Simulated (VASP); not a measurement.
A run of VASP 6.6.1 is set up as follows.

The input INCAR:

```
ALGO = Normal ; EDIFF = 1E-6
ENCUT = 500 ; GGA_COMPAT = False
ISIF = 2 ; ISMEAR = 1
LASPH = True ; LCHARG = True
LMAXMIX = 4 ; LNONCOLLINEAR = True
LORBIT = 11 ; LREAL = False
LVHAR = True ; LWAVE = False
MAGMOM = 0.866 0.866 0.866 0 0 0 ; NBANDS = 39
NELM = 200 ; PREC = Accurate
SIGMA = 0.1
```

File KPOINTS:

```
k-points
0
Gamma
  5 5 5
```

Contents of POSCAR:

```
VRu
1.0
    2.9900000000      0.0000000000      0.0000000000
    0.0000000000      2.9900000000      0.0000000000
    0.0000000000      0.0000000000      2.9900000000
V Ru
1 1
Direct
    0.5000000000      0.5000000000      0.5000000000
    0.0000000000      0.0000000000      0.0000000000
```

Potentials or basis: VASP PAW LDA potentials, release 64 (V_sv, Ru_pv).

Launch:

```bash
$ cat potpaw_LDA.64/V_sv/POTCAR potpaw_LDA.64/Ru_pv/POTCAR > POTCAR
$ mpirun -np 1 vasp_ncl > vasp.out
```

Problem. Estimate the pressure.

Solution. -10.3 GPa.

Problem. Estimate the net moment.

Solution. 0.04 μB per cell.

Moments on the atoms (μB; x, y, z):
```
V   0.02 0.02 0.02
Ru  0.00 0.00 0.00
```

Caveat: the k points lie up to 0.42 Å⁻¹ apart, too coarse for converged energies and pressures of a metal.

The LDA single point behind this (2 atoms in its input) took 40 s on one MPI rank of Intel Xeon 8481C. The host was shared with other jobs.
